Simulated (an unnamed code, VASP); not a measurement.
## SiO2: VASP beside the unnamed code

```
Si O
1.0
    -2.38858    2.41461    3.76976
     2.37049   -2.34789    3.71597
     2.42111    2.38041   -3.72745
Si O
2 4
Direct
  0.96925 0.99777 0.99925
  0.72661 0.28977 0.53905
  0.95001 0.63833 0.84845
  0.36643 0.23309 0.36250
  0.73752 0.12181 0.13937
  0.88227 0.01968 0.64493
```

Change from the starting cell: kmesh displaced: [4, 4, 4] Gamma-centred.

Alike in both runs: task single point; functional PBEsol; k mesh 4 × 4 × 4; occupations gaussian, width 0.02 eV; no spin polarisation.

|  | VASP | unnamed code |
| --- | --- | --- |
| version | VASP 6.6.1 | unnamed code |
| potentials or method | VASP PAW PBE potentials, release 64 (Si, O), cutoff 520 eV | scalar-relativistic, plane waves, PAW |
| valence electrons in the cell | 32 | 32 |

```tsv
	VASP	unnamed code	unnamed code less VASP
gap on the k mesh at the Fermi level (eV)	5.60	5.60	0.000
least direct gap on the mesh (eV)	5.60	5.60	0.000
pressure (GPa)	9.6	9.1	-0.51
traceless stress, the component that is largest in VASP (GPa)	12.68	12.63	-0.045
rms of the force components (eV/Å)	2.925	2.893	-0.0316
```

VASP's potentials were made for PBE, not for PBEsol. Atom by atom the forces differ by 0.049 eV/Å (rms over components).

The k mesh is coarse, so the values compare programs but aren't converged.

Time and hardware:

|  | VASP | unnamed code |
| --- | --- | --- |
| wall time | not given | 8.2 s |
| run on | 1 core | 1 thread |
| processor | Intel Xeon Platinum 8488C (Sapphire Rapids) | Arm Neoverse V1 |
| launch command | `mpirun -np 1 vasp_std > vasp.out` | `dft run input.yaml --threads 1 --pin off --max-ram 2560MiB --backend cpu --events-out ev --progress --plain --runs-dir out` |

Each time is that of a single run on a host shared with other jobs, which can slow it. A time includes anything else that the run computed. The unnamed code was a development build. These times show the scale of the cost.
